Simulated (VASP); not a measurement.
# SiO2 (P4_12_12) in VASP: single point with PBE

Aim: the single point of SiO2 with PBE.

All numbers are computed with VASP 6.6.1; they aren't measurements. Logs are shortened: lines on timing, memory, paths and dates and some standing lists are left out, and cuts for length are marked.

### 1 The cell of the first run

Symmetry: P4_12_12, No. 92, tetragonal system. The conventional cell has a = 4.971 Å, b = 4.971 Å, c = 6.928 Å, α = 90.00°, β = 90.00°, γ = 90.00°. Si (site symmetry 2) has 4 O at 1.62 to 1.63 Å within 2.2 Å. Within 2.2 Å of O (site symmetry 1) lie 2 Si at 1.62 to 1.63 Å.

### 2 Single point, PBE

INCAR reads:

```
PREC = Accurate
ENCUT = 520
EDIFF = 1E-6
ISMEAR = -1
SIGMA = 0.02
LREAL = F
LASPH = T
NELM = 100
ALGO = Normal
ISIF = 2
LWAVE = F
LCHARG = T
GGA = PE
LELF = T
LVHAR = T
NBANDS = 44
```

KPOINTS reads:

```
Automatic mesh
0
Gamma
  5 5 4
```

POSCAR reads:

```
SiO2
1.0
    4.9709000000      0.0000000000      0.0000000000
    0.0000000000      4.9709000000      0.0000000000
    0.0000000000      0.0000000000      6.9278000000
Si O
4 8
Direct
    0.3054739809      0.3054739809      0.0000000000
    0.1945260191      0.8054739809      0.2500000000
    0.6945260191      0.6945260191      0.5000000000
    0.8054739809      0.1945260191      0.7500000000
    0.2364627563      0.1167944302      0.1852238818
    0.3832055698      0.7364627563      0.4352238818
    0.7635372437      0.8832055698      0.6852238818
    0.6167944302      0.2635372437      0.9352238818
    0.7364627563      0.3832055698      0.5647761182
    0.8832055698      0.7635372437      0.3147761182
    0.2635372437      0.6167944302      0.0647761182
    0.1167944302      0.2364627563      0.8147761182
```

Potentials or basis: VASP PAW PBE potentials, release 64 (Si, O).

Command:

```bash
$ cat potpaw_PBE.64/Si/POTCAR potpaw_PBE.64/O/POTCAR > POTCAR
$ mpirun -np 1 vasp_std > vasp.out
```

OUTCAR:

```text
PREC = Accurate
   ENCUT = 520
   EDIFF = 1E-6
   ISMEAR = -1
   LREAL = F
   LASPH = T
   NELM = 100
   ISIF = 2
   GGA = PE

 ion  position               nearest neighbor table
   1  0.305  0.305  0.000-   8 1.62  11 1.62   5 1.63  12 1.63   2 3.08   4 3.08   2 3.08   4 3.08

   2  0.195  0.805  0.250-   5 1.62  10 1.62   6 1.63  11 1.63   1 3.08   3 3.08   1 3.08   3 3.08

   3  0.695  0.695  0.500-   6 1.62   9 1.62   7 1.63  10 1.63   2 3.08   4 3.08   4 3.08   2 3.08

   4  0.805  0.195  0.750-   7 1.62  12 1.62   9 1.63   8 1.63   1 3.08   3 3.08   3 3.08   1 3.08

   5  0.236  0.117  0.185-   2 1.62   1 1.63
   6  0.383  0.736  0.435-   3 1.62   2 1.63
   7  0.764  0.883  0.685-   4 1.62   3 1.63
   8  0.617  0.264  0.935-   1 1.62   4 1.63
   9  0.736  0.383  0.565-   3 1.62   4 1.63
  10  0.883  0.764  0.315-   2 1.62   3 1.63
  11  0.264  0.617  0.065-   1 1.62   2 1.63
  12  0.117  0.236  0.815-   4 1.62   1 1.63

  LATTYP: Found a simple tetragonal cell.
 ALAT       =     4.9709000000
 C/A-ratio  =     1.3936711662

  Lattice vectors:

 A1 = (   4.9709000000,   0.0000000000,   0.0000000000)
 A2 = (   0.0000000000,   4.9709000000,   0.0000000000)
 A3 = (   0.0000000000,   0.0000000000,   6.9278000000)

Analysis of symmetry for initial positions (statically):
=====================================================================
 Subroutine PRICEL returns:
 Original cell was already a primitive cell.

 Routine SETGRP: Setting up the symmetry group for a
 simple tetragonal supercell.

 Subroutine GETGRP returns: Found  8 space group operations
 (whereof  2 operations were pure point group operations)
 out of a pool of 16 trial point group operations.

The static configuration has the point symmetry C_2 .
 The point group associated with its full space group is D_4 .

Analysis of symmetry for dynamics (positions and initial velocities):
=====================================================================
 Subroutine PRICEL returns:
 Original cell was already a primitive cell.

 Routine SETGRP: Setting up the symmetry group for a
 simple tetragonal supercell.

 Subroutine GETGRP returns: Found  8 space group operations
 (whereof  2 operations were pure point group operations)
 out of a pool of 16 trial point group operations.

The dynamic configuration has the point symmetry C_2 .
 The point group associated with its full space group is D_4 .

 Subroutine INISYM returns: Found  8 space group operations
 (whereof  2 operations are pure point group operations),
 and found     1 'primitive' translations

----------------------------------------------------------------------------------------

                                     Primitive cell

  volume of cell :     171.1849

  direct lattice vectors                    reciprocal lattice vectors
     4.970900000  0.000000000  0.000000000     0.201170814  0.000000000  0.000000000
     0.000000000  4.970900000  0.000000000     0.000000000  0.201170814  0.000000000
     0.000000000  0.000000000  6.927800000     0.000000000  0.000000000  0.144345968

  length of vectors
     4.970900000  4.970900000  6.927800000     0.201170814  0.201170814  0.144345968

  position of ions in fractional coordinates (direct lattice)
     0.305473981  0.305473981  0.000000000
     0.194526019  0.805473981  0.250000000
     0.694526019  0.694526019  0.500000000
     0.805473981  0.194526019  0.750000000
     0.236462756  0.116794430  0.185223882
     0.383205570  0.736462756  0.435223882
     0.763537244  0.883205570  0.685223882
     0.616794430  0.263537244  0.935223882
     0.736462756  0.383205570  0.564776118
     0.883205570  0.763537244  0.314776118
     0.263537244  0.616794430  0.064776118
     0.116794430  0.236462756  0.814776118

  ion indices of the primitive-cell ions
   primitive index   ion index
                 1           1
                 2           2
                 3           3
                 4           4
                 5           5
                 6           6
                 7           7
                 8           8
                 9           9
                10          10
                11          11
                12          12

----------------------------------------------------------------------------------------

 KPOINTS: Automatic mesh

Automatic generation of k-mesh.
 Grid dimensions read from file:
 generate k-points for:    5    5    4

 Generating k-lattice:

  Cartesian coordinates                     Fractional coordinates (reciprocal lattice)
     0.040234163  0.000000000  0.000000000     0.200000000  0.000000000  0.000000000
     0.000000000  0.040234163  0.000000000     0.000000000  0.200000000  0.000000000
     0.000000000  0.000000000  0.036086492     0.000000000  0.000000000  0.250000000

  Length of vectors
     0.040234163  0.040234163  0.036086492

  Shift w.r.t. Gamma in fractional coordinates (k-lattice)
     0.000000000  0.000000000  0.000000000

 Subroutine IBZKPT returns following result:
 ===========================================

 Found     18 irreducible k-points:

 Following reciprocal coordinates:
            Coordinates               Weight
  0.000000  0.000000  0.000000      1.000000
  0.200000  0.000000  0.000000      4.000000
  0.400000  0.000000  0.000000      4.000000
  0.200000  0.200000  0.000000      4.000000
  0.400000  0.200000  0.000000      8.000000
  0.400000  0.400000  0.000000      4.000000
[... 10 lines left out ...]
  0.400000  0.200000  0.500000      8.000000
  0.400000  0.400000  0.500000      4.000000
   k-points           NKPTS =     18   k-points in BZ     NKDIM =     18   number of bands    NBANDS=     44
   number of dos      NEDOS =    301   number of ions     NIONS =     12
   total plane-waves  NPLWV =  86400
   dimension x,y,z NGX =    40 NGY =   40 NGZ =   54
   dimension x,y,z NGXF=    80 NGYF=   80 NGZF=  108
   ions per type =               4   8
   NGX,Y,Z   is equivalent  to a cutoff of  13.38, 13.38, 12.96 a.u.
   NGXF,Y,Z  is equivalent  to a cutoff of  26.76, 26.76, 25.92 a.u.
 SYSTEM =  unknown system
   PREC   = accura    normal or accurate (medium, high low for compatibility)
   ISTART =      0    job   : 0-new  1-cont  2-samecut
   ICHARG =      2    charge: 1-file 2-atom 10-const
   ISPIN  =      1    spin polarized calculation?
   LNONCOLLINEAR =      F non collinear calculations
   LSORBIT =      F    spin-orbit coupling
   LASPH  =      T    aspherical Exc in radial PAW
   ENCUT  =  520.0 eV  38.22 Ry    6.18 a.u.   9.24  9.24 12.88*2*pi/ulx,y,z
   NELM   =    100;   NELMIN=  2; NELMDL= -5     # of ELM steps
   EDIFF  = 0.1E-05   stopping-criterion for ELM
   LREAL  =      F    real-space projection
   EDIFFG = 0.1E-04   stopping-criterion for IOM
   NSW    =      0    number of steps for IOM
   IBRION =     -1    ionic relax: 0-MD 1-quasi-New 2-CG
   NFREE  =      0    steps in history (QN), initial steepest desc. (CG)
   ISIF   =      2    stress and relaxation
   ISYM   =      2    0-nonsym 1-usesym 2-fastsym
   POTIM  = 0.5000    time-step for ionic-motion
   TEBEG  =    0.0;   TEEND  =   0.0 temperature during run
   PSTRESS=    0.0 pullay stress
   NELECT =      64.0000    total number of electrons
   NUPDOWN=      -1.0000    fix difference up-down
   EMIN   =  10.00;   EMAX   =-10.00  energy-range for DOS
   EFERMI =   0.00;   METHOD = LEGACY
   ISMEAR =    -1;   SIGMA  =   0.02  broadening in eV -4-tet -1-fermi 0-gaus
   EFERMI_NEDOS =   21; number of points for ismear=-14 and -15
   IALGO  =     38    algorithm
   IMIX   =      4    mixing-type and parameters
     AMIX     =   0.40;   BMIX     =  1.00
     AMIX_MAG =   1.60;   BMIX_MAG =  1.00
  volume/ion in A,a.u.               =      14.27        96.27
  Fermi-wavevector in a.u.,A,eV,Ry     =   1.179360  2.228667 18.924204  1.390890
  Thomas-Fermi vector in A             =   2.315672
   LORBIT       =      0    0 simple, 1 ext, 2 COOP (PROOUT), +10 PAW based schemes
   GGA     = PE    functional components
   LHFCALC =     F    Hartree Fock is set to
   AEXX    =    0.0000 exact exchange contribution
   IVDW    =     0    specifies the selected vdW correction
   LEPSILON=     F    determine dielectric tensor
   LRPA    =     F    only Hartree local field effects (RPA)
 non-spin polarized calculation
  energy-cutoff  :      520.00
  volume of cell :      171.18
 maximum number of plane-waves:      4634
 NGX is ok and might be reduce to    40

 number of electron      64.0000020 magnetization

 Free energy of the ion-electron system (eV)
  ---------------------------------------------------
  ext. energy  EPLUGINS =         0.00000000
  ---------------------------------------------------
  free energy    TOTEN  =       -94.88764318 eV

  energy without entropy =      -94.88764318  energy(sigma->0) =      -94.88764318

 E-fermi :   0.6228     XC(G=0):  -8.4916

 val. band max:        0.1542943407   @ k =   0.0000   0.0000   0.0000
 cond. band min:       5.7779735192   @ k =   0.0000   0.0000   0.0000
 fundamental gap:      5.6236791784
 Fermi energy:         0.6227884677

 k-point     1 :       0.0000    0.0000    0.0000
  band No.  band energies     occupation
      1     -19.2024      2.00000
      2     -18.3146      2.00000
      3     -18.3146      2.00000
      4     -17.1899      2.00000
      5     -17.1226      2.00000
      6     -17.1182      2.00000
[... 36 lines left out ...]
     43      11.4672      0.00000
     44      11.8040      0.00000

 k-point     2 :       0.2000    0.0000    0.0000
  band No.  band energies     occupation
      1     -19.1196      2.00000
      2     -18.3949      2.00000
      3     -18.2175      2.00000
      4     -17.2528      2.00000
      5     -17.1949      2.00000
      6     -17.1471      2.00000
[... 36 lines left out ...]
     43      11.4642      0.00000
     44      11.5618      0.00000

 k-point     3 :       0.4000    0.0000    0.0000
  band No.  band energies     occupation
      1     -18.8977      2.00000
      2     -18.6171      2.00000
      3     -17.9491      2.00000
      4     -17.5836      2.00000
      5     -17.2018      2.00000
      6     -17.1895      2.00000
[... 36 lines left out ...]
     43      10.9591      0.00000
     44      11.5508      0.00000

 k-point     4 :       0.2000    0.2000    0.0000
  band No.  band energies     occupation
      1     -19.0357      2.00000
      2     -18.3027      2.00000
      3     -18.2951      2.00000
      4     -17.3628      2.00000
      5     -17.1992      2.00000
      6     -17.1504      2.00000
[... 600 lines left out ...]
     43      11.2132      0.00000
     44      11.2133      0.00000

 k-point    17 :       0.4000    0.2000    0.5000
  band No.  band energies     occupation
      1     -18.6916      2.00000
      2     -18.6916      2.00000
      3     -17.8419      2.00000
      4     -17.8419      2.00000
      5     -17.1844      2.00000
      6     -17.1844      2.00000
[... 36 lines left out ...]
     43      11.3666      0.00000
     44      11.3674      0.00000

 k-point    18 :       0.4000    0.4000    0.5000
  band No.  band energies     occupation
      1     -18.4855      2.00000
      2     -18.4855      2.00000
      3     -18.0494      2.00000
      4     -18.0494      2.00000
      5     -17.1956      2.00000
      6     -17.1956      2.00000
[... 36 lines left out ...]
     43      10.7357      0.00000
     44      10.7357      0.00000

------------------------ aborting loop because EDIFF is reached ----------------------------------------

  FORCE on cell =-STRESS in cart. coord.  units (eV):
  Direction    XX          YY          ZZ          XY          YZ          ZX
  --------------------------------------------------------------------------------------
  -------------------------------------------------------------------------------------
  Total        1.6335202      1.6335202      1.1069038      0.0000000      0.0000000      0.0000000
  in kB       15.2886692     15.2886692     10.3598878      0.0000000      0.0000000      0.0000000
  external PRESSURE =      13.6457421 kB  Pullay stress =       0.0000000 kB

 VOLUME and BASIS-vectors are now :
 -----------------------------------------------------------------------------
  energy-cutoff  :      520.00
  volume of cell :      171.18
      direct lattice vectors                 reciprocal lattice vectors
     4.970900000  0.000000000  0.000000000     0.201170814  0.000000000  0.000000000
     0.000000000  4.970900000  0.000000000     0.000000000  0.201170814  0.000000000
     0.000000000  0.000000000  6.927800000     0.000000000  0.000000000  0.144345968

 POSITION                                       TOTAL-FORCE (eV/Angst)
 -----------------------------------------------------------------------------------
      1.51848      1.51848      0.00000         0.004585      0.004585     -0.000000
      0.96697      4.00393      1.73195        -0.004585      0.004585     -0.000000
      3.45242      3.45242      3.46390        -0.004585     -0.004585     -0.000000
      4.00393      0.96697      5.19585         0.004585     -0.004585     -0.000000
      1.17543      0.58057      1.28319         0.010654      0.011936     -0.008594
      1.90488      3.66088      3.01514        -0.011936      0.010654     -0.008594
      3.79547      4.39033      4.74709        -0.010654     -0.011936     -0.008594
      3.06602      1.31002      6.47904         0.011936     -0.010654     -0.008594
      3.66088      1.90488      3.91266         0.010654     -0.011936      0.008594
      4.39033      3.79547      2.18071        -0.011936     -0.010654      0.008594
      1.31002      3.06602      0.44876        -0.010654      0.011936      0.008594
      0.58057      1.17543      5.64461         0.011936      0.010654      0.008594
 -----------------------------------------------------------------------------------
    total drift:                               -0.000000      0.000000     -0.000000

  FREE ENERGIE OF THE ION-ELECTRON SYSTEM (eV)
  ---------------------------------------------------
  free  energy   TOTEN  =       -94.8876431777 eV

  energy  without entropy=      -94.8876431777  energy(sigma->0) =      -94.88764318
```

Wall time 2.1 min (1 thread of Intel Xeon Platinum 8488C (Sapphire Rapids), shared host); peak memory 0.31 GiB.

Results:

```
Free energy            : -94.8876 eV
Pressure               : 1.4 GPa
Largest force          : 0.018 eV/Å
Band gap on the k mesh : 5.62 eV
```

Forces in eV/Å, atoms in the order of the input:
```
Si   0.005  0.005  0.000
Si  -0.005  0.005  0.000
Si  -0.005 -0.005  0.000
Si   0.005 -0.005  0.000
O    0.011  0.012 -0.009
O   -0.012  0.011 -0.009
O   -0.011 -0.012 -0.009
O    0.012 -0.011 -0.009
O    0.011 -0.012  0.009
O   -0.012 -0.011  0.009
O   -0.011  0.012  0.009
O    0.012  0.011  0.009
```

Levels at points of the mesh, in eV from the valence-band top:
| k point | band 29 | band 30 | band 31 | band 32 | band 33 | band 34 | band 35 | band 36 |
| --- | --- | --- | --- | --- | --- | --- | --- | --- |
| (0.00, 0.00, 0.00) | -0.67 | -0.35 | -0.35 | 0.00 | 5.62 | 8.76 | 8.76 | 9.19 |
| (0.00, 0.00, 0.50) | -0.55 | -0.55 | -0.37 | -0.37 | 6.90 | 6.90 | 9.29 | 9.29 |
